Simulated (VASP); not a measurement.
A run of VASP 6.6.1 is set up as follows.

INCAR

```
PREC     = Accurate       # precision mode
ENCUT    = 520            # plane-wave cutoff, eV
EDIFF    = 1E-7           # SCF threshold, eV
ISMEAR   = -1             # smearing method
SIGMA    = 0.05           # smearing width, eV
LREAL    = False          # projectors in reciprocal space
LASPH    = True           # aspherical terms in the spheres
NELM     = 100            # most SCF steps
ALGO     = Normal         # electronic algorithm
ISIF     = 2              # what is computed and relaxed
LWAVE    = False          # write WAVECAR
LCHARG   = False          # write CHGCAR
GGA      = PE             # functional
NBANDS   = 46             # bands
```

File KPOINTS:

```
Automatic mesh
0
Gamma
  3 3 3
```

The input POSCAR:

```
KBa2B2O6
1.0
    0.1054280000      5.6193790000     -0.0487150000
    5.0341700000     -2.7161790000      0.0293350000
   -1.6033500000      2.8312070000     -5.9345130000
O Ba B K
6 2 2 1
Direct
    0.3044262653      0.3834302742      0.7813641661
    0.6480100174      0.6644368107      0.2106166834
    0.3058463704      0.7210168463      0.6588169448
    0.2745306836      0.2749429622      0.3659624117
    0.7348895210      0.2760521451      0.2001486637
    0.7680951557      0.7415132559      0.6593947196
    0.1926059648      0.7104489555      0.3188691676
    0.7811851961      0.2437939076      0.6840482542
    0.4744424689      0.6505238360      0.7072623570
    0.5767355814      0.4197761771      0.2538289933
    0.0954448826      0.0517238200      0.9937094621
```

Potentials or basis: VASP PAW PBE potentials, release 64 (O, Ba_sv, B, K_sv).

The run is started by

```console
$ cat potpaw_PBE.64/O/POTCAR potpaw_PBE.64/Ba_sv/POTCAR potpaw_PBE.64/B/POTCAR potpaw_PBE.64/K_sv/POTCAR > POTCAR
$ mpirun -np 1 vasp_std > vasp.out
```

Q: Estimate the largest force.

A: 3.779 eV/Å.

Q: Predict the pressure.

A: 1.3 GPa.

Q: What does it give for the band gap on the k mesh?

A: Zero (an odd number of electrons rules out a gap without spin polarisation).

Stress tensor (GPa, compression positive):
```
-2.42 -3.59 -1.68
-3.59  0.26  1.99
-1.68  1.99  6.16
```

Caveat: the k points lie up to 0.44 Å⁻¹ apart, too coarse for converged energies and pressures of a metal; spin-orbit coupling is left out, which moves the levels of the heavy elements; an odd number of electrons without spin polarisation forces a metal; a magnetic or distorted state may lie lower.

The PBE single point behind this (11 atoms in its input) took 3.6 min of wall time on one MPI rank of Intel Xeon 6975P-C (Granite Rapids). The host was shared with other jobs, which can slow a run.
